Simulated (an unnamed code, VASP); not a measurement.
## CdSb2O4 in VASP and in the unnamed code

Contents of INCAR:

```
PREC     = Accurate       # precision mode
ENCUT    = 700            # plane-wave cutoff, eV
EDIFF    = 1E-6           # SCF threshold, eV
ISMEAR   = 0              # smearing method
SIGMA    = 0.1            # smearing width, eV
LREAL    = False          # projectors in reciprocal space
LASPH    = True           # aspherical terms in the spheres
NELM     = 120            # most SCF steps
ALGO     = Normal         # electronic algorithm
ISIF     = 2              # what is computed and relaxed
LWAVE    = False          # write WAVECAR
LCHARG   = False          # write CHGCAR
GGA      = PE             # functional
NBANDS   = 87             # bands
GGA_COMPAT= False
```

The input KPOINTS:

```
regular mesh
0
Gamma
  4 2 2
```

File POSCAR:

```
CdSb2O4
1.0
    0.0000000000      0.0000000000      3.3944286956
    7.1649464471      0.0000000000      0.0000000000
    0.0000000000     10.0504392688      0.0000000000
Cd Sb O
2 4 8
Direct
    0.0000000000      0.5000000000      0.5000000000
    0.0000000000      0.0000000000      0.0000000000
    0.5000000000      0.1126959331      0.7059977512
    0.5000000000      0.8873040669      0.2940022488
    0.5000000000      0.6126959331      0.7940022488
    0.5000000000      0.3873040669      0.2059977512
    0.0000000000      0.6960031115      0.6900918735
    0.0000000000      0.3039968885      0.3099081265
    0.5000000000      0.6012632216      0.3608581379
    0.5000000000      0.3987367784      0.6391418621
    0.0000000000      0.1960031115      0.8099081265
    0.0000000000      0.8039968885      0.1900918735
    0.5000000000      0.8987367784      0.8608581379
    0.5000000000      0.1012632216      0.1391418621
```

Input for the unnamed code:

```yaml
crystal:
  lattice:
    - [0.0, 0.0, 3.3944286956]
    - [7.1649464471, 0.0, 0.0]
    - [0.0, 10.0504392688, 0.0]
  atoms:
    - { symbol: Cd, position: [0.0, 0.5, 0.5] }
    - { symbol: Cd, position: [0.0, 0.0, 0.0] }
    - { symbol: Sb, position: [0.5, 0.1126959331, 0.7059977512] }
    - { symbol: Sb, position: [0.5, 0.8873040669, 0.2940022488] }
    - { symbol: Sb, position: [0.5, 0.6126959331, 0.7940022488] }
    - { symbol: Sb, position: [0.5, 0.3873040669, 0.2059977512] }
    - { symbol: O, position: [0.0, 0.6960031115, 0.6900918735] }
    - { symbol: O, position: [0.0, 0.3039968885, 0.3099081265] }
    - { symbol: O, position: [0.5, 0.6012632216, 0.3608581379] }
    - { symbol: O, position: [0.5, 0.3987367784, 0.6391418621] }
    - { symbol: O, position: [0.0, 0.1960031115, 0.8099081265] }
    - { symbol: O, position: [0.0, 0.8039968885, 0.1900918735] }
    - { symbol: O, position: [0.5, 0.8987367784, 0.8608581379] }
    - { symbol: O, position: [0.5, 0.1012632216, 0.1391418621] }
basis:
  ecutwfc: 420
kpoints:
  mp_grid: { grid: [4, 2, 2] }
hamiltonian:
  xc: pbe
scf:
  occupations: { method: gaussian, width: 0.1 }
  lower_state_search: "off"
output:
  forces: true
  stress: true
  eigenvalues: true
```

Alike in both runs: task single point; functional PBE; k mesh 4 × 2 × 2; occupations gaussian, width 0.1 eV; no spin polarisation.

|  | VASP | unnamed code |
| --- | --- | --- |
| version | VASP 6.6.1 | unnamed code |
| potentials or method | VASP PAW PBE potentials, release 64 (Cd_sv_GW, Sb_d_GW, O) | scalar-relativistic, plane waves, PAW |
| plane-wave cutoff (eV) | 700 | 420 |
| valence electrons in the cell | 148 | 148 |

|  | VASP | unnamed code | unnamed code less VASP |
| --- | --- | --- | --- |
| gap on the k mesh at the Fermi level (eV) | 2.33 | 2.33 | +0.002 |
| least direct gap on the mesh (eV) | 2.54 | 2.55 | +0.006 |
| pressure (GPa) | 0.0 | 0.0 | +0.02 |
| traceless stress, the component that is largest in VASP (GPa) | 0.13 | 0.04 | -0.091 |
| rms of the force components (eV/Å) | 0.016 | 0.003 | -0.0121 |

Atom by atom the forces differ by 0.018 eV/Å (rms over components).

The k mesh is coarse, so the values compare programs but aren't converged. Neither program's run includes spin-orbit coupling.

Time and hardware:

- unnamed code: 9.9 s of wall time on 1 thread of an Intel Xeon 6975P-C (Granite Rapids), started by `dft run input.yaml --threads 1 --pin off --max-ram 2560MiB --backend cpu --events-out ev --progress --plain --runs-dir out`.

Each time is that of a single run on a host shared with other jobs, which can slow it. A time includes anything else that the run computed. The unnamed code was a development build.
